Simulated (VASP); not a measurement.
Here is a VASP 6.6.1 calculation.

INCAR

```
ALGO     = Normal         # electronic algorithm
EDIFF    = 1E-6           # SCF threshold, eV
ENCUT    = 520            # plane-wave cutoff, eV
GGA      = CA             # functional
ISIF     = 2              # what is computed and relaxed
ISMEAR   = 0              # smearing method
LASPH    = T              # aspherical terms in the spheres
LCHARG   = F              # write CHGCAR
LREAL    = F              # projectors in reciprocal space
LWAVE    = F              # write WAVECAR
NBANDS   = 12             # bands
NELM     = 100            # most SCF steps
PREC     = Accurate       # precision mode
SIGMA    = 0.15           # smearing width, eV
```

File KPOINTS:

```
k-points
0
Gamma
  24 24 24
```

Contents of POSCAR:

```
Cu
1.0
   -1.3431924004      1.3431924004      1.4236496252
    1.3431924004     -1.3431924004      1.4236496252
    1.3431924004      1.3431924004     -1.4236496252
Cu
1
Direct
    0.0000000000      0.0000000000      0.0000000000
```

Potentials or basis: VASP PAW LDA potentials, release 64 (Cu).

Run with:

```console
$ cat potpaw_LDA.64/Cu/POTCAR > POTCAR
$ mpirun -np 1 vasp_std > vasp.out
```

What does it give for the pressure?

14.3 GPa.

Estimate the band gap on the k mesh.

zero (an odd number of electrons rules out a gap without spin polarisation).

Stress tensor (GPa, compression positive):
```
13.91  0.00  0.00
 0.00 13.91  0.00
 0.00  0.00 15.06
```

Caveat: the cell stands under pressure.

Cost: the LDA single point behind this took 74 s of wall time on one MPI rank of AMD EPYC 7R13 (Zen 3). The host was shared, so the time is rough.
